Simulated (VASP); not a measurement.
A run of VASP 6.6.1 is set up as follows.

File INCAR:

```
PREC     = Accurate       # precision mode
ENCUT    = 600            # plane-wave cutoff, eV
EDIFF    = 1E-6           # SCF threshold, eV
ISMEAR   = 0              # smearing method
SIGMA    = 0.2            # smearing width, eV
LREAL    = False          # projectors in reciprocal space
LASPH    = True           # aspherical terms in the spheres
NELM     = 120            # most SCF steps
ALGO     = Normal         # electronic algorithm
ISIF     = 2              # what is computed and relaxed
LWAVE    = False          # write WAVECAR
LCHARG   = True           # write CHGCAR
GGA      = PE             # functional
LELF     = True           # ELF
LVHAR    = True         
NBANDS   = 32             # bands
GGA_COMPAT= False
```

Contents of KPOINTS:

```
regular mesh
0
Gamma
  4 4 4
```

File POSCAR:

```
SiO3
1.0
    2.4418740619      1.4098166469      4.0435521410
   -2.4418740619      1.4098166469      4.0435521410
    0.0000000000     -2.8196332939      4.0435521410
Si O
2 6
Direct
    0.5000000000      0.5000000000      0.5000000000
    0.0000000000      0.0000000000      0.0000000000
    0.7499650069      0.7500349931      0.2500000000
    0.2500000000      0.7499650069      0.7500349931
    0.7500349931      0.2500000000      0.7499650069
    0.2500349931      0.2499650069      0.7500000000
    0.7500000000      0.2500349931      0.2499650069
    0.2499650069      0.7500000000      0.2500349931
```

Potentials or basis: VASP PAW PBE potentials, release 64 (Si, O).

Launch:

```console
$ cat potpaw_PBE.64/Si/POTCAR potpaw_PBE.64/O/POTCAR > POTCAR
$ mpirun -np 1 vasp_std > vasp.out
```

**Question.** Predict the band gap on the k mesh.

**Answer.** Zero (bands 22 and 23 overlap by 1.29 eV).

**Question.** Estimate the pressure.

**Answer.** -0.2 GPa.

Stress tensor (GPa, compression positive):
```
-0.12  0.00  0.00
 0.00 -0.12  0.00
 0.00  0.00 -0.45
```

Caveat: the k points lie up to 0.39 Å⁻¹ apart, too coarse for converged energies and pressures of a metal.

Cost: the PBE single point behind this (8 atoms in its input) needed 48 s of wall time on one MPI rank of Intel Xeon (Emerald Rapids). The host was shared, so the time is rough.
